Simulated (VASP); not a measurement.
# MgTi30O64 (a cell with a defect) in VASP: single point with PBE

Aim: the single point of MgTi30O64 (a cell with a defect) with PBE.

Program: VASP 6.6.1. These are calculated values, not measurements. Logs are shortened: lines on timing, memory, paths and dates and some standing lists are left out, and cuts for length are marked.

**1. The cell of the first run**

The cell holds a defect, 95 atoms: a = 11.017 Å, b = 11.017 Å, c = 13.134 Å, α = 53.41°, β = 53.41°, γ = 73.18°.

**2. Single point, PBE**

INCAR

```
ALGO = Normal
EDIFF = 1E-6
ENCUT = 520
GGA = PE
GGA_COMPAT = False
ISIF = 2
ISMEAR = -1
LASPH = True
LCHARG = False
LREAL = Auto
LWAVE = False
NBANDS = 426
NELECT = 750.0
NELM = 120
PREC = Accurate
SIGMA = 0.01
```

KPOINTS

```
k-points
0
Gamma
  1 1 1
```

POSCAR

```
MgTi30O64
1.0
    0.0000000000      9.2870779500      5.9273749100
    9.2870779500      0.0000000000      5.9273749100
    9.2870779500      9.2870779500      0.0000000000
Ti O Mg
30 64 1
Direct
   -0.0073578214     -0.0063698003      0.2561476998
    0.2434041470      0.2446206579      0.0007628605
    0.1234893654      0.1106853774      0.3797794136
    0.3735382731      0.3661456238      0.1233147278
   -0.0068945005     -0.0047622417      0.7512073656
    0.2524125644      0.2546821080      0.4877825067
    0.1230246293      0.1168393340      0.8690200405
   -0.0034157416      0.4905483204      0.2542985370
    0.2572432372      0.7355040461     -0.0005156590
    0.1171770944      0.6180787874      0.3773115413
    0.3675627254      0.8667214246      0.1347455858
    0.0110769675      0.4914653218      0.7442975236
    0.2627434600      0.7373145185      0.4976405486
    0.1175249455      0.6177893312      0.8781056271
    0.3663834173      0.8714165977      0.6261826919
    0.5121064347     -0.0105276016      0.2489761588
    0.7498692165      0.2386825763      0.0071990895
    0.6192065061      0.1167656280      0.3898055077
    0.8667630611      0.3696539861      0.1253800881
    0.4838182522      0.0029281785      0.7587605434
    0.7356834609      0.2652602159      0.5006405665
    0.6157337016      0.1192654901      0.8780450910
    0.8661002154      0.3682205440      0.6360999507
    0.4981274094      0.4971130018      0.2628534458
    0.7409784538      0.7433352126      0.0152904987
    0.8724287654      0.8544795719      0.1374050791
    0.4951400243      0.5004408393      0.7455765341
    0.7384456242      0.7386401192      0.5113174962
    0.6372274011      0.6181618171      0.8776635606
    0.8640716127      0.8833983095      0.6248282568
    0.1270872808      0.1287205595      0.2205830013
    0.3722942554      0.3736746449      0.4703203413
    0.0981416211      0.4041168363     -0.0009859305
    0.3489613468      0.1554227938      0.2490054096
    0.1578021899      0.3553718187      0.2444801237
    0.4029815928      0.1000781546     -0.0010457004
    0.1254516648      0.1261992433      0.0283121383
    0.3777031457      0.3773856433      0.2747670632
    0.1273009106      0.1271828936      0.7197037104
    0.3783361382      0.3781649049      0.9720005444
    0.0986396000      0.4035726266      0.4986679879
    0.3446219423      0.1433292439      0.7575802123
    0.1402555109      0.3461093702      0.7580205554
    0.4033203150      0.0987969214      0.4993084622
    0.1255822515      0.1267874293      0.5262099753
    0.3727392362      0.3750943928      0.7839849507
    0.1341430741      0.6282627852      0.2198414202
    0.3776187036      0.8802644504      0.4709759184
    0.0994176592      0.9048997073     -0.0016708617
    0.3487587679      0.6546494602      0.2514767373
    0.1537352125      0.8507482978      0.2489514376
    0.4048745497      0.6017206565     -0.0017489839
    0.1337904608      0.6265586677      0.0200790820
    0.3787415965      0.8814097224      0.2707915666
    0.1214208040      0.6267496187      0.7259450073
    0.3782715153      0.8754440564      0.9738514979
    0.0978775922      0.9060003491      0.4983062222
    0.3483128299      0.6553414550      0.7470631239
    0.1535238401      0.8511462413      0.7476598413
    0.3861804115      0.6046081956      0.5051099381
    0.1205889356      0.6257370404      0.5276418691
    0.3773897996      0.8750171751      0.7760037228
    0.6263320721      0.1324794924      0.2198527528
    0.8805348403      0.3786493941      0.4699398041
    0.6007189570      0.4056422942     -0.0016042982
    0.8493435558      0.1545909613      0.2483219379
    0.6534309739      0.3490867019      0.2512440730
    0.9045131453      0.1072884996     -0.0055070658
    0.6260537932      0.1330878706      0.0223991598
    0.8799242319      0.3769845835      0.2732947309
    0.6255547131      0.1214896986      0.7274631053
    0.8729017428      0.3805208489      0.9735255915
    0.6015610905      0.3862591639      0.5068972287
    0.8503616315      0.1549697548      0.7480178244
    0.6533190642      0.3486077151      0.7480006942
    0.9068023648      0.0979661529      0.4983467344
    0.6257124759      0.1214673955      0.5274597054
    0.8730733160      0.3808621852      0.7733529750
    0.6250230005      0.6253110438      0.2179511963
    0.8783025862      0.8800231520      0.4698028576
    0.6000098084      0.9051067637      0.0004695149
    0.8762142014      0.6566543388      0.2339191465
    0.6618253682      0.8708212897      0.2340462445
    0.9037210892      0.6003704188      0.0005234123
    0.6275239375      0.6293636381      0.0237482853
    0.8776358564      0.8782980077      0.2750565344
    0.6266490633      0.6279601114      0.7238176332
    0.8783054302      0.8787565893      0.9688697474
    0.5997191853      0.9044658888      0.4972877990
    0.8482999331      0.6566657533      0.7488401339
    0.6534239771      0.8504913644      0.7486665686
    0.9038625816      0.6008066108      0.4964321922
    0.6246497625      0.6250627619      0.5354727507
    0.8774155200      0.8790176052      0.7739853691
    0.3783292152      0.3809959085      0.6209817169
```

Potentials or basis: VASP PAW PBE potentials, release 64 (Ti_sv, O, Mg).

Launch:

```console
cat potpaw_PBE.64/Ti_sv/POTCAR potpaw_PBE.64/O/POTCAR potpaw_PBE.64/Mg/POTCAR > POTCAR
mpirun -np 1 vasp_gam > vasp.out
```

OUTCAR:

```text
EDIFF = 1E-6
   ENCUT = 520
   GGA = PE
   ISIF = 2
   ISMEAR = -1
   LASPH = True
   LREAL = Auto
   NELECT = 750.0
   NELM = 120
   PREC = Accurate

 ion  position               nearest neighbor table
   1  0.993  0.994  0.256-  86 1.86  80 1.88  51 2.00  66 2.00  37 2.01  31 2.06
   2  0.243  0.245  0.001-  37 1.84  46 1.92  31 1.94  36 2.00  33 2.00  40 2.11
   3  0.123  0.111  0.380-  57 1.80  76 1.91  31 1.96  34 1.99  45 2.05  35 2.16  30 2.89
   4  0.374  0.366  0.123-  34 1.86  40 1.88  35 1.90  65 2.01  52 2.08  38 2.09
   5  0.993  0.995  0.751-  94 1.84  88 1.92  45 1.99  74 1.99  59 2.00  39 2.07
   6  0.252  0.255  0.488-  38 1.88  45 1.91  32 1.95  41 1.99  44 2.02  39 2.04  24 2.90
   7  0.123  0.117  0.869-  39 1.87  49 1.87  68 1.93  42 1.96  43 2.02  37 2.17  95 3.08
   8  0.997  0.491  0.254-  70 1.86  64 1.90  82 1.90  35 1.95  53 2.07  47 2.12  21 2.89
   9  0.257  0.736  0.999-  52 1.85  53 1.87  47 1.95  62 1.97  56 2.07  49 2.15
  10  0.117  0.618  0.377-  92 1.88  41 1.89  47 1.90  50 2.04  61 2.05  51 2.05
  11  0.368  0.867  0.135-  50 1.87  51 1.88  54 1.96  56 1.99  81 2.05  36 2.06
  12  0.011  0.491  0.744-  43 1.81  61 1.91  78 1.94  55 2.01  72 2.03  90 2.16
  13  0.263  0.737  0.498-  60 1.68  61 1.98  54 2.01  55 2.02  48 2.04  57 2.19
  14  0.118  0.618  0.878-  33 1.88  84 1.88  55 1.92  53 2.04  58 2.04  59 2.06
  15  0.366  0.871  0.626-  59 1.87  58 1.90  48 1.91  44 2.01  89 2.06  62 2.07
  16  0.512  0.989  0.249-  83 1.77  54 1.94  48 1.96  69 2.00  63 2.02  34 2.16  17 2.89
  17  0.750  0.239  0.007-  63 1.88  68 1.88  69 1.89  72 2.04  78 2.06  65 2.08  16 2.89
  18  0.619  0.117  0.390-  89 1.87  77 1.88  44 1.90  66 2.03  67 2.05  63 2.09
  19  0.867  0.370  0.125-  67 1.88  72 1.89  66 1.90  84 2.04  33 2.04  70 2.08
  20  0.484  0.003  0.759-  42 1.84  56 1.90  62 1.92  71 2.02  77 2.04  91 2.12
  21  0.736  0.265  0.501-  73 1.68  71 2.01  77 2.01  70 2.01  64 2.01  76 2.22   8 2.89
  22  0.616  0.119  0.878-  36 1.87  81 1.89  71 1.90  75 2.02  69 2.06  74 2.07
  23  0.866  0.368  0.636-  75 1.87  74 1.88  78 1.94  64 2.02  41 2.05  92 2.05
  24  0.498  0.497  0.263-  32 1.83  79 1.86  67 2.00  38 2.01  50 2.02  85 2.10  25 2.90   6 2.90

  25  0.741  0.743  0.015-  79 1.79  85 1.93  81 1.99  88 2.00  84 2.01  94 2.12  24 2.90
  26  0.872  0.854  0.137-  82 1.75  83 1.88  86 2.01  49 2.01  88 2.03  68 2.23
  27  0.495  0.500  0.746-  46 1.85  93 1.86  58 1.98  40 2.00  75 2.04  87 2.09  28 2.86
  28  0.738  0.739  0.511-  93 1.79  87 1.87  92 2.00  89 2.01  86 2.09  80 2.12  27 2.86
  29  0.637  0.618  0.878-  90 1.86  65 1.88  85 1.93  87 2.03  52 2.05  91 2.05
  30  0.864  0.883  0.625-  91 1.86  76 1.90  80 1.97  90 2.00  94 2.02  57 2.06   3 2.89
  31  0.127  0.129  0.221-   2 1.94   3 1.96   1 2.06
  32  0.372  0.374  0.470-  24 1.83   6 1.95  95 2.07
  33  0.098  0.404  0.999-  14 1.88   2 2.00  19 2.04
  34  0.349  0.155  0.249-   4 1.86   3 1.99  16 2.16
  35  0.158  0.355  0.244-   4 1.90   8 1.95   3 2.16
  36  0.403  0.100  0.999-  22 1.87   2 2.00  11 2.06
[... 45 lines left out ...]
  82  0.876  0.657  0.234-  26 1.75   8 1.90
  83  0.662  0.871  0.234-  16 1.77  26 1.88
  84  0.904  0.600  0.001-  14 1.88  25 2.01  19 2.04
[... 326 lines left out ...]
   EFERMI_NEDOS =   21; number of points for ismear=-14 and -15
   IALGO  =     38    algorithm
   IMIX   =      4    mixing-type and parameters
     AMIX     =   0.40;   BMIX     =  1.00
     AMIX_MAG =   1.60;   BMIX_MAG =  1.00
  volume/ion in A,a.u.               =      10.76        72.63
  Fermi-wavevector in a.u.,A,eV,Ry     =   1.476426  2.790041 29.658444  2.179834
  Thomas-Fermi vector in A             =   2.590954
   LORBIT       =      0    0 simple, 1 ext, 2 COOP (PROOUT), +10 PAW based schemes
   GGA     = PE    functional components
   LHFCALC =     F    Hartree Fock is set to
   AEXX    =    0.0000 exact exchange contribution
   IVDW    =     0    specifies the selected vdW correction
   LEPSILON=     F    determine dielectric tensor
   LRPA    =     F    only Hartree local field effects (RPA)
 non-spin polarized calculation
  energy-cutoff  :      520.00
  volume of cell :     1022.47
 maximum number of plane-waves:     13778
 NGX is ok and might be reduce to    84
   NGX = 41   NGY = 41   NGZ = 49

 number of electron     750.0000005 magnetization

 Free energy of the ion-electron system (eV)
  ---------------------------------------------------
  ext. energy  EPLUGINS =         0.00000000
  ---------------------------------------------------
  free energy    TOTEN  =      -808.44189635 eV

  energy without entropy =     -808.44189634  energy(sigma->0) =     -808.44189634

 E-fermi :   4.0754     XC(G=0): -11.1796

 val. band max:        3.8902575376   @ k =   0.0000   0.0000   0.0000
 cond. band min:       4.2605440158   @ k =   0.0000   0.0000   0.0000
 fundamental gap:      0.3702864781
 Fermi energy:         4.0753936443

 k-point     1 :       0.0000    0.0000    0.0000
  band No.  band energies     occupation
      1     -52.7772      2.00000
      2     -52.7593      2.00000
      3     -52.7501      2.00000
      4     -52.7439      2.00000
      5     -52.7288      2.00000
      6     -52.7195      2.00000
[... 379 lines left out ...]
    386       6.6358      0.00000
    387       6.6484      0.00000
 [bands above 387 left out]

------------------------ aborting loop because EDIFF is reached ----------------------------------------

  FORCE on cell =-STRESS in cart. coord.  units (eV):
  Direction    XX          YY          ZZ          XY          YZ          ZX
  --------------------------------------------------------------------------------------
  -------------------------------------------------------------------------------------
  Total       67.1046434     66.8517404     69.8457705     -4.2239630      0.2949080      1.1576172
  in kB      105.1507998    104.7545090    109.4460571     -6.6188131      0.4621113      1.8139486
  external PRESSURE =     106.4504553 kB  Pullay stress =       0.0000000 kB

 VOLUME and BASIS-vectors are now :
 -----------------------------------------------------------------------------
  energy-cutoff  :      520.00
  volume of cell :     1022.47
      direct lattice vectors                 reciprocal lattice vectors
     0.000000000  9.287077950  5.927374910    -0.053838247  0.053838247  0.084354374
     9.287077950  0.000000000  5.927374910     0.053838247 -0.053838247  0.084354374
     9.287077950  9.287077950  0.000000000     0.053838247  0.053838247 -0.084354374

 POSITION                                       TOTAL-FORCE (eV/Angst)
 -----------------------------------------------------------------------------------
     11.60678     11.59761     11.77338         0.000989     -0.003612      0.030624
      2.27890      2.26760      2.89271         0.037637      0.029777      0.037874
      4.55498      4.67390      1.38804         0.035003     -0.017626      0.057844
      4.54566      4.61431      4.38438         0.041213      0.021318      0.038314
     16.21937     16.19957     11.78566         0.017984      0.019007      0.040588
      6.89533      6.87425      3.00574         0.013077      0.023538     -0.028902
[... 87 lines left out ...]
     15.35157     15.33669     10.41104        -0.024563     -0.022846     -0.039757
      9.30544      9.28068      4.50080        -0.005708      0.005652      0.002658
 -----------------------------------------------------------------------------------
    total drift:                                0.059324      0.052460     -0.019904

  FREE ENERGIE OF THE ION-ELECTRON SYSTEM (eV)
  ---------------------------------------------------
  free  energy   TOTEN  =      -808.4418963469 eV

  energy  without entropy=     -808.4418963398  energy(sigma->0) =     -808.44189634
```

It took 51 min on 1 thread of Intel Xeon 8259CL, shared host; peak memory 1.3 GiB.

What came out:

```yaml
Free_energy: -808.4419 eV
Largest_force: 0.231 eV/Å
```

Forces on the atoms (eV/Å):
```
Ti   0.001 -0.004  0.031
Ti   0.038  0.030  0.038
Ti   0.035 -0.018  0.058
Ti   0.041  0.021  0.038
Ti   0.018  0.019  0.041
Ti   0.013  0.024 -0.029
Ti   0.044  0.021  0.023
Ti  -0.012  0.013  0.039
Ti   0.044 -0.025  0.015
Ti   0.015  0.008  0.023
Ti  -0.004 -0.010  0.046
Ti   0.069 -0.037 -0.004
Ti   0.132 -0.132  0.027
Ti   0.027  0.018  0.025
Ti   0.018  0.020  0.036
Ti   0.073 -0.054 -0.012
Ti   0.026 -0.019  0.051
Ti  -0.011 -0.017  0.041
Ti   0.029  0.026  0.033
Ti  -0.050  0.038  0.048
Ti  -0.157  0.155  0.004
Ti   0.019  0.018  0.036
Ti  -0.016 -0.012  0.034
Ti  -0.040 -0.032  0.004
Ti  -0.030 -0.027  0.081
Ti   0.042 -0.046  0.067
Ti   0.030  0.030 -0.017
Ti   0.030  0.022  0.100
Ti   0.017 -0.042 -0.011
Ti  -0.027  0.032 -0.002
O    0.003  0.003 -0.008
O    0.076  0.076 -0.031
O   -0.022  0.022 -0.019
O   -0.041  0.046 -0.022
O    0.003  0.000 -0.017
O    0.022 -0.023 -0.027
O   -0.044 -0.042 -0.028
O   -0.040 -0.039  0.033
O   -0.021 -0.020  0.006
O   -0.011 -0.012 -0.002
O   -0.016  0.017 -0.022
O    0.053 -0.049  0.042
O   -0.052  0.057  0.032
O    0.026 -0.027 -0.017
O   -0.019 -0.020 -0.006
O   -0.068 -0.071 -0.018
O    0.000 -0.006 -0.012
O   -0.006 -0.003 -0.006
O   -0.036  0.039 -0.028
O   -0.027  0.028 -0.028
O    0.022 -0.019 -0.018
O   -0.032  0.033  0.003
O   -0.025 -0.028 -0.025
O   -0.009 -0.006 -0.008
O   -0.008 -0.011  0.009
O    0.016  0.021 -0.015
O   -0.059  0.060 -0.053
O   -0.016  0.014 -0.017
O    0.022 -0.019 -0.025
O   -0.132  0.142 -0.027
O   -0.015 -0.026  0.017
O   -0.034 -0.033 -0.004
O    0.030  0.029 -0.021
O    0.024  0.025 -0.014
O   -0.034  0.031 -0.020
O   -0.020  0.021 -0.014
O    0.023 -0.021 -0.020
O   -0.012  0.009 -0.019
O   -0.028 -0.030 -0.012
O   -0.033 -0.036 -0.026
O   -0.017 -0.013  0.006
O   -0.015 -0.021  0.007
O    0.163 -0.162 -0.031
O   -0.018  0.017 -0.019
O    0.020 -0.027 -0.019
O    0.054 -0.051  0.005
O    0.016  0.016  0.003
O    0.005 -0.001 -0.011
O    0.074  0.073 -0.022
O    0.011  0.012 -0.024
O   -0.020  0.023 -0.021
O   -0.026  0.027 -0.062
O   -0.040  0.041 -0.014
O    0.024 -0.019 -0.017
O   -0.001 -0.005 -0.013
O   -0.026 -0.026 -0.023
O    0.028  0.026 -0.026
O    0.024  0.024  0.002
O   -0.031  0.026 -0.026
O   -0.044  0.041  0.028
O    0.036 -0.035 -0.030
O    0.021 -0.023 -0.018
O   -0.085 -0.081 -0.013
O   -0.025 -0.023 -0.040
Mg  -0.006  0.006  0.003
```

Levels at points of the mesh, in eV from the Fermi level:
```
           k point  band 372  band 373  band 374  band 375  band 376  band 377  band 378  band 379
(0.00, 0.00, 0.00)     -0.37     -0.33     -0.31     -0.19      0.19      2.10      2.13      2.26
```

Caveat: the k points lie up to 0.71 Å⁻¹ apart; the cell carries a net charge on a neutralising background, which shifts energy and pressure; the cell is charged against a uniform background, so pressure and absolute levels hang on convention.
